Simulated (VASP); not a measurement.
# Ni (Fm-3m) in VASP: further runs

Runs on Ni. Level: RPBE. Tasks: single point.

Program: VASP 6.6.1. These are calculated values, not measurements. Logs are shortened: lines on timing, memory, paths and dates and some standing lists are left out, and cuts for length are marked.

## 1. The cell of the first run

It takes space group Fm-3m (No. 225, cubic). Conventional cell: a = 3.548 Å, b = 3.548 Å, c = 3.548 Å, α = 90.00°, β = 90.00°, γ = 90.00°. Within 3.3 Å of Ni (site symmetry m-3m) lie 12 Ni at 2.51 Å.

## 2. Single point, RPBE

INCAR

```
SYSTEM = Ni
ALGO = Normal
EDIFF = 1E-6
ENCUT = 520
GGA = RP
ISIF = 2
ISMEAR = -1
LASPH = .True.
LCHARG = .True.
LELF = .True.
LREAL = .False.
LVHAR = .True.
LWAVE = .False.
NBANDS = 11
NELM = 100
PREC = Accurate
SIGMA = 0.1
```

KPOINTS

```
k-points
0
Gamma
  25 25 25
  0 0 0
```

POSCAR

```
Ni
1.0
    0.0000000000      1.7740934967      1.7740934967
    1.7740934967      0.0000000000      1.7740934967
    1.7740934967      1.7740934967      0.0000000000
Ni
1
Direct
    0.0000000000      0.0000000000      0.0000000000
```

Potentials or basis: VASP PAW PBE potentials, release 64 (Ni).

Started as:

```sh
$ cat potpaw_PBE.64/Ni/POTCAR > POTCAR
$ mpirun -np 1 vasp_std > vasp.out
```

OUTCAR:

```text
SYSTEM = Ni
   EDIFF = 1E-6
   ENCUT = 520
   GGA = RP
   ISIF = 2
   ISMEAR = -1
   LASPH = .True.
   LREAL = .False.
   NELM = 100
   PREC = Accurate

 ion  position               nearest neighbor table
   1  0.000  0.000  0.000-

  LATTYP: Found a face centered cubic cell.
 ALAT       =     3.5481869934

  Lattice vectors:

 A1 = (   0.0000000000,   1.7740934967,   1.7740934967)
 A2 = (   1.7740934967,   0.0000000000,   1.7740934967)
 A3 = (   1.7740934967,   1.7740934967,   0.0000000000)

Analysis of symmetry for initial positions (statically):
=====================================================================
 Subroutine PRICEL returns:
 Original cell was already a primitive cell.

 Routine SETGRP: Setting up the symmetry group for a
 face centered cubic supercell.

 Subroutine GETGRP returns: Found 48 space group operations
 (whereof 48 operations were pure point group operations)
 out of a pool of 48 trial point group operations.

The static configuration has the point symmetry O_h .

Analysis of symmetry for dynamics (positions and initial velocities):
=====================================================================
 Subroutine PRICEL returns:
 Original cell was already a primitive cell.

 Routine SETGRP: Setting up the symmetry group for a
 face centered cubic supercell.

 Subroutine GETGRP returns: Found 48 space group operations
 (whereof 48 operations were pure point group operations)
 out of a pool of 48 trial point group operations.

The dynamic configuration has the point symmetry O_h .

 Subroutine INISYM returns: Found 48 space group operations
 (whereof 48 operations are pure point group operations),
 and found     1 'primitive' translations

----------------------------------------------------------------------------------------

                                     Primitive cell

  volume of cell :      11.1676

  direct lattice vectors                    reciprocal lattice vectors
     0.000000000  1.774093497  1.774093497    -0.281834075  0.281834075  0.281834075
     1.774093497  0.000000000  1.774093497     0.281834075 -0.281834075  0.281834075
     1.774093497  1.774093497  0.000000000     0.281834075  0.281834075 -0.281834075

  length of vectors
     2.508947084  2.508947084  2.508947084     0.488150938  0.488150938  0.488150938

  position of ions in fractional coordinates (direct lattice)
     0.000000000  0.000000000  0.000000000

  ion indices of the primitive-cell ions
   primitive index   ion index
                 1           1

----------------------------------------------------------------------------------------

 KPOINTS: k-points

Automatic generation of k-mesh.
 Grid dimensions read from file:
 generate k-points for:   25   25   25

 Generating k-lattice:

  Cartesian coordinates                     Fractional coordinates (reciprocal lattice)
    -0.011273363  0.011273363  0.011273363     0.040000000  0.000000000  0.000000000
     0.011273363 -0.011273363  0.011273363     0.000000000  0.040000000  0.000000000
     0.011273363  0.011273363 -0.011273363     0.000000000  0.000000000  0.040000000

  Length of vectors
     0.019526038  0.019526038  0.019526038

  Shift w.r.t. Gamma in fractional coordinates (k-lattice)
     0.000000000  0.000000000  0.000000000

 Subroutine IBZKPT returns following result:
 ===========================================

 Found    455 irreducible k-points:

 Following reciprocal coordinates:
            Coordinates               Weight
  0.000000  0.000000  0.000000      1.000000
  0.040000  0.000000  0.000000      8.000000
  0.080000  0.000000  0.000000      8.000000
  0.120000  0.000000  0.000000      8.000000
  0.160000  0.000000  0.000000      8.000000
  0.200000  0.000000  0.000000      8.000000
[... 16 lines left out ...]
  0.400000  0.040000  0.000000     24.000000
  0.440000  0.040000  0.000000     24.000000
 [... further k-points ...]
   k-points           NKPTS =    455   k-points in BZ     NKDIM =    455   number of bands    NBANDS=     11
   number of dos      NEDOS =    301   number of ions     NIONS =      1
   total plane-waves  NPLWV =   8000
   dimension x,y,z NGX =    20 NGY =   20 NGZ =   20
   dimension x,y,z NGXF=    40 NGYF=   40 NGZF=   40
   ions per type =               1
   NGX,Y,Z   is equivalent  to a cutoff of  13.25, 13.25, 13.25 a.u.
   NGXF,Y,Z  is equivalent  to a cutoff of  26.50, 26.50, 26.50 a.u.
 SYSTEM =  Ni
   PREC   = accura    normal or accurate (medium, high low for compatibility)
   ISTART =      0    job   : 0-new  1-cont  2-samecut
   ICHARG =      2    charge: 1-file 2-atom 10-const
   ISPIN  =      1    spin polarized calculation?
   LNONCOLLINEAR =      F non collinear calculations
   LSORBIT =      F    spin-orbit coupling
   LASPH  =      T    aspherical Exc in radial PAW
   ENCUT  =  520.0 eV  38.22 Ry    6.18 a.u.   4.66  4.66  4.66*2*pi/ulx,y,z
   NELM   =    100;   NELMIN=  2; NELMDL= -5     # of ELM steps
   EDIFF  = 0.1E-05   stopping-criterion for ELM
   LREAL  =      F    real-space projection
   EDIFFG = 0.1E-04   stopping-criterion for IOM
   NSW    =      0    number of steps for IOM
   IBRION =     -1    ionic relax: 0-MD 1-quasi-New 2-CG
   NFREE  =      0    steps in history (QN), initial steepest desc. (CG)
   ISIF   =      2    stress and relaxation
   ISYM   =      2    0-nonsym 1-usesym 2-fastsym
   POTIM  = 0.5000    time-step for ionic-motion
   TEBEG  =    0.0;   TEEND  =   0.0 temperature during run
   PSTRESS=    0.0 pullay stress
   NELECT =      10.0000    total number of electrons
   NUPDOWN=      -1.0000    fix difference up-down
   EMIN   =  10.00;   EMAX   =-10.00  energy-range for DOS
   EFERMI =   0.00;   METHOD = LEGACY
   ISMEAR =    -1;   SIGMA  =   0.10  broadening in eV -4-tet -1-fermi 0-gaus
   EFERMI_NEDOS =   21; number of points for ismear=-14 and -15
   IALGO  =     38    algorithm
   IMIX   =      4    mixing-type and parameters
     AMIX     =   0.40;   BMIX     =  1.00
     AMIX_MAG =   1.60;   BMIX_MAG =  1.00
  volume/ion in A,a.u.               =      11.17        75.36
  Fermi-wavevector in a.u.,A,eV,Ry     =   1.577932  2.981859 33.876737  2.489870
  Thomas-Fermi vector in A             =   2.678540
   LORBIT       =      0    0 simple, 1 ext, 2 COOP (PROOUT), +10 PAW based schemes
   GGA     = RP    functional components
   LHFCALC =     F    Hartree Fock is set to
   AEXX    =    0.0000 exact exchange contribution
   IVDW    =     0    specifies the selected vdW correction
   LEPSILON=     F    determine dielectric tensor
   LRPA    =     F    only Hartree local field effects (RPA)
 non-spin polarized calculation
  energy-cutoff  :      520.00
  volume of cell :       11.17
 maximum number of plane-waves:       312
   NGX =  9   NGY =  9   NGZ =  9

 number of electron      10.0000008 magnetization

 Free energy of the ion-electron system (eV)
  ---------------------------------------------------
  ext. energy  EPLUGINS =         0.00000000
  ---------------------------------------------------
  free energy    TOTEN  =        -4.94349199 eV

  energy without entropy =       -4.85385457  energy(sigma->0) =       -4.89867328

 E-fermi :   8.9923     XC(G=0): -12.9764

 val. band max:        8.9918789385   @ k =   0.4400   0.3600   0.0000
 cond. band min:       8.9966997921   @ k =  -0.4800   0.2800   0.0000
 fundamental gap:      0.0048208536
 Fermi energy:         8.9922662737

 k-point     1 :       0.0000    0.0000    0.0000
  band No.  band energies     occupation
      1       0.3185      2.00000
      2       7.1962      2.00000
      3       7.1962      2.00000
      4       7.1962      2.00000
      5       8.2410      1.99891
      6       8.2410      1.99891
      7      32.5219      0.00000
      8      36.3309      0.00000
      9      36.3309      0.00000
     10      36.3309      0.00000
     11      39.2373      0.00000

 k-point     2 :       0.0400    0.0000    0.0000
  band No.  band energies     occupation
      1       0.3800      2.00000
      2       7.1794      2.00000
      3       7.2101      2.00000
      4       7.2101      2.00000
      5       8.2348      1.99897
      6       8.2348      1.99897
      7      32.3527      0.00000
      8      35.3431      0.00000
      9      36.1697      0.00000
     10      36.1697      0.00000
     11      39.4713      0.00000

 k-point     3 :       0.0800    0.0000    0.0000
  band No.  band energies     occupation
      1       0.5635      2.00000
      2       7.1315      2.00000
      3       7.2493      2.00000
      4       7.2493      2.00000
      5       8.2191      1.99912
      6       8.2191      1.99912
      7      31.5515      0.00000
      8      34.1074      0.00000
      9      35.7986      0.00000
     10      35.7986      0.00000
     11      40.0405      0.00000

 k-point     4 :       0.1200    0.0000    0.0000
  band No.  band energies     occupation
      1       0.8650      2.00000
      2       7.0593      2.00000
      3       7.3047      2.00000
      4       7.3047      2.00000
      5       8.2025      1.99926
      6       8.2025      1.99926
      7      29.8971      0.00000
      8      33.5666      0.00000
      9      35.3702      0.00000
     10      35.3702      0.00000
     11      40.3596      0.00000
[... 239 lines left out ...]
 k-point    22 :       0.3600    0.0400    0.0000
  band No.  band energies     occupation
      1       3.9998      2.00000
      2       7.0954      2.00000
      3       7.2510      2.00000
      4       7.3013      2.00000
      5       8.6577      1.93193
      6       8.7252      1.87049
      7      19.0274      0.00000
      8      31.4098      0.00000
      9      32.4696      0.00000
     10      34.5977      0.00000
     11      37.0709      0.00000

 k-point    23 :       0.4000    0.0400    0.0000
  band No.  band energies     occupation
      1       4.3915      2.00000
      2       7.1900      2.00000
      3       7.2495      2.00000
      4       7.4959      2.00000
      5       8.8341      1.65900
      6       8.8548      1.59624
      7      17.4436      0.00000
      8      31.1378      0.00000
      9      32.4594      0.00000
     10      34.0275      0.00000
     11      36.8843      0.00000

 k-point    24 :       0.4400    0.0400    0.0000
  band No.  band energies     occupation
      1       4.6174      2.00000
      2       7.1485      2.00000
      3       7.2072      2.00000
      4       7.9708      1.99993
      5       8.9123      1.37971
      6       9.0895      0.54869
      7      16.1015      0.00000
      8      30.9239      0.00000
      9      32.5548      0.00000
     10      33.5191      0.00000
     11      36.8334      0.00000

 [... further k-points ...]

------------------------ aborting loop because EDIFF is reached ----------------------------------------

  FORCE on cell =-STRESS in cart. coord.  units (eV):
  Direction    XX          YY          ZZ          XY          YZ          ZX
  --------------------------------------------------------------------------------------
  -------------------------------------------------------------------------------------
  Total        0.0194580      0.0194580      0.0194580      0.0000000      0.0000000     -0.0000000
  in kB        2.7915764      2.7915764      2.7915764      0.0000000      0.0000000     -0.0000000
  external PRESSURE =       2.7915764 kB  Pullay stress =       0.0000000 kB

 VOLUME and BASIS-vectors are now :
 -----------------------------------------------------------------------------
  energy-cutoff  :      520.00
  volume of cell :       11.17
      direct lattice vectors                 reciprocal lattice vectors
     0.000000000  1.774093497  1.774093497    -0.281834075  0.281834075  0.281834075
     1.774093497  0.000000000  1.774093497     0.281834075 -0.281834075  0.281834075
     1.774093497  1.774093497  0.000000000     0.281834075  0.281834075 -0.281834075

 POSITION                                       TOTAL-FORCE (eV/Angst)
 -----------------------------------------------------------------------------------
      0.00000      0.00000      0.00000         0.000000      0.000000      0.000000
 -----------------------------------------------------------------------------------
    total drift:                                0.000000      0.000000      0.000000

  FREE ENERGIE OF THE ION-ELECTRON SYSTEM (eV)
  ---------------------------------------------------
  free  energy   TOTEN  =        -4.9434919909 eV

  energy  without entropy=       -4.8538545711  energy(sigma->0) =       -4.89867328
```

Run time: 20 s. Hardware: 1 thread of Intel Xeon 6975P-C (Granite Rapids), shared host; peak memory 0.16 GiB.

Results:

```yaml
Free_energy: -4.9435 eV
Pressure: 0.3 GPa
Band_gap_on_the_k_mesh: zero (band 5 reaches 9.12 eV, above the bottom of band 6 at 8.20 eV)
```

Levels at points of the mesh, in eV from the Fermi level:
| k point | band 3 | band 4 | band 5 | band 6 | band 7 | band 8 |
| --- | --- | --- | --- | --- | --- | --- |
| (0.00, 0.00, 0.00) | -1.80 | -1.80 | -0.75 | -0.75 | 23.53 | 27.34 |

Caveat: the PAW data sets were made with another functional, which shifts forces and pressure a little; the run has no spin polarisation. Spin polarisation is off, so any magnetic state and its effect on volume and gap are missing.

## 3. Single point, RPBE

INCAR

```
ALGO = Normal
EDIFF = 1E-6
ENCUT = 520
GGA = RP
ISIF = 2
ISMEAR = -1
LASPH = T
LCHARG = F
LREAL = F
LWAVE = F
NBANDS = 11
NELM = 80
PREC = Accurate
SIGMA = 0.1
```

KPOINTS

```
k-points
0
Gamma
  25 25 25
```

POSCAR is that of step 2.

Potentials or basis: VASP PAW PBE potentials, release 64 (Ni).

Started as:

```sh
$ cat potpaw_PBE.64/Ni/POTCAR > POTCAR
$ mpirun -np 1 vasp_std > vasp.out
```

OUTCAR:

```text
EDIFF = 1E-6
   ENCUT = 520
   GGA = RP
   ISIF = 2
   ISMEAR = -1
   LASPH = T
   LREAL = F
   NELM = 80
   PREC = Accurate

 ion  position               nearest neighbor table
   1  0.000  0.000  0.000-

  LATTYP: Found a face centered cubic cell.
 ALAT       =     3.5481869934

  Lattice vectors:

 A1 = (   0.0000000000,   1.7740934967,   1.7740934967)
 A2 = (   1.7740934967,   0.0000000000,   1.7740934967)
 A3 = (   1.7740934967,   1.7740934967,   0.0000000000)

Analysis of symmetry for initial positions (statically):
=====================================================================
 Subroutine PRICEL returns:
 Original cell was already a primitive cell.

 Routine SETGRP: Setting up the symmetry group for a
 face centered cubic supercell.

 Subroutine GETGRP returns: Found 48 space group operations
 (whereof 48 operations were pure point group operations)
 out of a pool of 48 trial point group operations.

The static configuration has the point symmetry O_h .

Analysis of symmetry for dynamics (positions and initial velocities):
=====================================================================
 Subroutine PRICEL returns:
 Original cell was already a primitive cell.

 Routine SETGRP: Setting up the symmetry group for a
 face centered cubic supercell.

 Subroutine GETGRP returns: Found 48 space group operations
 (whereof 48 operations were pure point group operations)
 out of a pool of 48 trial point group operations.

The dynamic configuration has the point symmetry O_h .

 Subroutine INISYM returns: Found 48 space group operations
 (whereof 48 operations are pure point group operations),
 and found     1 'primitive' translations

----------------------------------------------------------------------------------------

[... 112 lines left out ...]
  Fermi-wavevector in a.u.,A,eV,Ry     =   1.577932  2.981859 33.876737  2.489870
  Thomas-Fermi vector in A             =   2.678540
   LORBIT       =      0    0 simple, 1 ext, 2 COOP (PROOUT), +10 PAW based schemes
   GGA     = RP    functional components
   LHFCALC =     F    Hartree Fock is set to
   AEXX    =    0.0000 exact exchange contribution
   IVDW    =     0    specifies the selected vdW correction
   LEPSILON=     F    determine dielectric tensor
   LRPA    =     F    only Hartree local field effects (RPA)
 non-spin polarized calculation
  energy-cutoff  :      520.00
  volume of cell :       11.17
 maximum number of plane-waves:       312
   NGX =  9   NGY =  9   NGZ =  9

 number of electron      10.0000008 magnetization

 Free energy of the ion-electron system (eV)
  ---------------------------------------------------
  ext. energy  EPLUGINS =         0.00000000
  ---------------------------------------------------
  free energy    TOTEN  =        -4.94349199 eV

  energy without entropy =       -4.85385457  energy(sigma->0) =       -4.89867328

 E-fermi :   8.9923     XC(G=0): -12.9764

 val. band max:        8.9918789385   @ k =   0.4400   0.3600   0.0000
 cond. band min:       8.9966997921   @ k =  -0.4800   0.2800   0.0000
 fundamental gap:      0.0048208536
 Fermi energy:         8.9922662737

 k-point     1 :       0.0000    0.0000    0.0000
  band No.  band energies     occupation
      1       0.3185      2.00000
      2       7.1962      2.00000
      3       7.1962      2.00000
      4       7.1962      2.00000
      5       8.2410      1.99891
      6       8.2410      1.99891
      7      32.5219      0.00000
      8      36.3309      0.00000
      9      36.3309      0.00000
     10      36.3309      0.00000
     11      39.2373      0.00000
[... 309 lines left out ...]
 k-point    24 :       0.4400    0.0400    0.0000
  band No.  band energies     occupation
      1       4.6174      2.00000
      2       7.1485      2.00000
      3       7.2072      2.00000
      4       7.9708      1.99993
      5       8.9123      1.37971
      6       9.0895      0.54869
      7      16.1015      0.00000
      8      30.9239      0.00000
      9      32.5548      0.00000
     10      33.5191      0.00000
     11      36.8334      0.00000

 [... further k-points ...]

------------------------ aborting loop because EDIFF is reached ----------------------------------------

  FORCE on cell =-STRESS in cart. coord.  units (eV):
  Direction    XX          YY          ZZ          XY          YZ          ZX
  --------------------------------------------------------------------------------------
  -------------------------------------------------------------------------------------
  Total        0.0194580      0.0194580      0.0194580      0.0000000      0.0000000     -0.0000000
  in kB        2.7915764      2.7915764      2.7915764      0.0000000      0.0000000     -0.0000000
  external PRESSURE =       2.7915764 kB  Pullay stress =       0.0000000 kB

 VOLUME and BASIS-vectors are now :
 -----------------------------------------------------------------------------
  energy-cutoff  :      520.00
  volume of cell :       11.17
      direct lattice vectors                 reciprocal lattice vectors
     0.000000000  1.774093497  1.774093497    -0.281834075  0.281834075  0.281834075
     1.774093497  0.000000000  1.774093497     0.281834075 -0.281834075  0.281834075
     1.774093497  1.774093497  0.000000000     0.281834075  0.281834075 -0.281834075

 POSITION                                       TOTAL-FORCE (eV/Angst)
 -----------------------------------------------------------------------------------
      0.00000      0.00000      0.00000         0.000000      0.000000      0.000000
 -----------------------------------------------------------------------------------
    total drift:                                0.000000      0.000000      0.000000

  FREE ENERGIE OF THE ION-ELECTRON SYSTEM (eV)
  ---------------------------------------------------
  free  energy   TOTEN  =        -4.9434919909 eV

  energy  without entropy=       -4.8538545711  energy(sigma->0) =       -4.89867328
```

stdout:

```text
POSCAR found type information on POSCAR Ni
 POSCAR found :  1 types and       1 ions
 scaLAPACK will be used
 -----------------------------------------------------------------------------
|                                                                             |
|                                                                             |
|     You enforced a specific xc type in the INCAR file but a different       |
|     I HOPE YOU KNOW WHAT YOU ARE DOING!                                     |
|                                                                             |
 -----------------------------------------------------------------------------

 LDA part: xc-table for (Slater+PW92), standard interpolation
 POSCAR, INCAR and KPOINTS ok, starting setup
 FFT: planning ... GRIDC
 FFT: planning ... GRID_SOFT
 FFT: planning ... GRID
 WAVECAR not read
 entering main loop
```

Run time: 19 s. Hardware: 1 thread of Intel Xeon 6975P-C (Granite Rapids), shared host; peak memory 0.17 GiB.

Results:

* Free energy: -4.9435 eV
* Pressure: 0.3 GPa
* Band gap on the k mesh: zero (band 5 reaches 9.12 eV, above the bottom of band 6 at 8.20 eV)

Caveat: the PAW data sets were made with another functional, which shifts forces and pressure a little; the run has no spin polarisation.

(Part 1 of 2 ends here.)
